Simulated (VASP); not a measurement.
Here is a VASP 6.6.1 calculation.

POSCAR

```
Al
1.0
    2.8494655872      0.0000000000      0.0000000000
   -1.4247327935      2.4677095857      0.0000000000
    0.0000000000      0.0000000000      4.9308948445
Al
2
Direct
    0.3333333333      0.6666666667      0.2500000000
    0.6666666667      0.3333333333      0.7500000000
```

The input INCAR.step1:

```
SYSTEM = Al
  ALGO = Normal
  EDIFF = 1E-5
  ENCUT = 550
  GGA = PE
  GGA_COMPAT = .False.
  ISMEAR = -1
  LASPH = .True.
  LCHARG = .False.
  LREAL = .False.
  LWAVE = .True.
  NBANDS = 10
  NELM = 120
  PREC = Accurate
  SIGMA = 0.05
```

The input INCAR.step2:

```
SYSTEM = Al
  ALGO = Normal
  EDIFF = 1E-6
  ENCUT = 550
  GGA_COMPAT = .False.
  ISIF = 2
  ISMEAR = -1
  ISTART = 1
  LASPH = .True.
  LCHARG = .False.
  LMIXTAU = .True.
  LREAL = .False.
  LWAVE = .False.
  METAGGA = R2SCAN
  NBANDS = 10
  NELM = 120
  PREC = Accurate
  SIGMA = 0.05
```

The input KPOINTS:

```
k-points
0
Gamma
  11 11 6
  0 0 0
```

Potentials or basis: VASP PAW PBE potentials, release 64 (Al).

Command:

```sh
$ cat potpaw_PBE.64/Al/POTCAR > POTCAR
$ cp INCAR.step1 INCAR
$ mpirun -np 1 vasp_std > vasp.out
$ cp INCAR.step2 INCAR
$ mpirun -np 1 vasp_std > vasp.out
```

**Question.** What does it give for the pressure?

**Answer.** -5.8 GPa.

**Question.** Estimate the band gap on the k mesh.

**Answer.** Zero (bands 3 and 4 overlap by 6.61 eV).

Stress tensor (GPa, compression positive):
```
-4.34  0.00  0.00
 0.00 -4.34  0.00
 0.00  0.00 -8.75
```

Caveat: the cell stands under tension; the PAW data sets were made with another functional, which shifts forces and pressure a little.

Timing: the r2SCAN single point behind this (2 atoms in its input) took 53 s on one MPI rank of Intel Xeon Platinum 8259CL (Skylake/Cascade Lake). The host was shared, so the time is rough.
